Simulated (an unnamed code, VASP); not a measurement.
One calculation of InGa3Se2, two programs

The input INCAR:

```
SYSTEM = InGa3Se2
PREC = Accurate ; ENCUT = 520
EDIFF = 1E-6 ; ISMEAR = 0
SIGMA = 0.1 ; LREAL = .FALSE.
LASPH = .TRUE. ; NELM = 100
ALGO = Normal ; ISIF = 2
LWAVE = .FALSE. ; LCHARG = .FALSE.
GGA = PE ; NBANDS = 41
```

KPOINTS

```
Automatic mesh
0
G
  4 4 4
  0 0 0
```

The input POSCAR:

```
InGa3Se2
1.0
    4.8993766500      0.0000000000      0.0000000000
    0.0000000000      4.8993766500      0.0000000000
    0.0000000000      0.0000000000      5.6108197700
In Ga Se
1 3 2
Direct
    0.0000000000      0.0000000000      0.0654763100
    0.0000000000      0.0000000000      0.5078049800
    0.5000000000      0.0000000000      0.5448516400
    0.0000000000      0.5000000000      0.5448516400
    0.5000000000      0.0000000000      0.9927880400
    0.0000000000      0.5000000000      0.9927880400
```

Input for the unnamed code:

```yaml
crystal:
  lattice:
    - [4.89937665, 0.0, 0.0]
    - [0.0, 4.89937665, 0.0]
    - [0.0, 0.0, 5.61081977]
  atoms:
    - { symbol: In, position: [0.0, 0.0, 0.06547631] }
    - { symbol: Ga, position: [0.0, 0.0, 0.50780498] }
    - { symbol: Ga, position: [0.5, 0.0, 0.54485164] }
    - { symbol: Ga, position: [0.0, 0.5, 0.54485164] }
    - { symbol: Se, position: [0.5, 0.0, 0.99278804] }
    - { symbol: Se, position: [0.0, 0.5, 0.99278804] }
basis:
  ecutwfc: 420
kpoints:
  mp_grid: { grid: [4, 4, 4] }
hamiltonian:
  xc: pbe
scf:
  occupations: { method: gaussian, width: 0.1 }
  lower_state_search: "off"
output:
  forces: true
  stress: true
  eigenvalues: true
```

Alike in both runs: task single point; functional PBE; k mesh 4 × 4 × 4; occupations gaussian, width 0.1 eV; no spin polarisation.

|  | VASP | unnamed code |
| --- | --- | --- |
| version | VASP 6.6.1 | unnamed code |
| potentials or method | VASP PAW PBE potentials, release 64 (In_d, Ga_d, Se) | scalar-relativistic, plane waves, PAW |
| plane-wave cutoff (eV) | 520 | 420 |
| valence electrons in the cell | 64 | 84 |

The unnamed code gave:

| Quantity | Value |
| --- | --- |
| gap on the k mesh at the Fermi level (eV) | none |
| pressure (GPa) | 15.0 |
| traceless stress, the component that is largest in VASP (GPa) | -4.44 |
| rms of the force components (eV/Å) | 0.343 |

Q: What did VASP give for the same quantities?

A: gap on the k mesh at the Fermi level (eV): none; pressure (GPa): 15.1; traceless stress, the component that is largest in VASP (GPa): -4.43; rms of the force components (eV/Å): 0.342.

Atom by atom the forces differ by 0.006 eV/Å (rms over components). A gap of «none» marks a metal or a gap that the smearing closes. VASP's potentials hold 64 valence electrons a cell and the unnamed code's 84, so a difference there can come from the potentials and not from the codes.

How long it took:

- unnamed code: 7.1 s of wall time on 1 thread of an Intel Xeon Platinum 8488C (Sapphire Rapids), started by `dft run input.yaml --threads 1 --pin off --max-ram 2560MiB --backend cpu --events-out ev --progress --plain --runs-dir out`.

Each time is that of a single run on a host shared with other jobs, which can slow it. A run may also have computed things that aren't shown. The unnamed code was a development build.
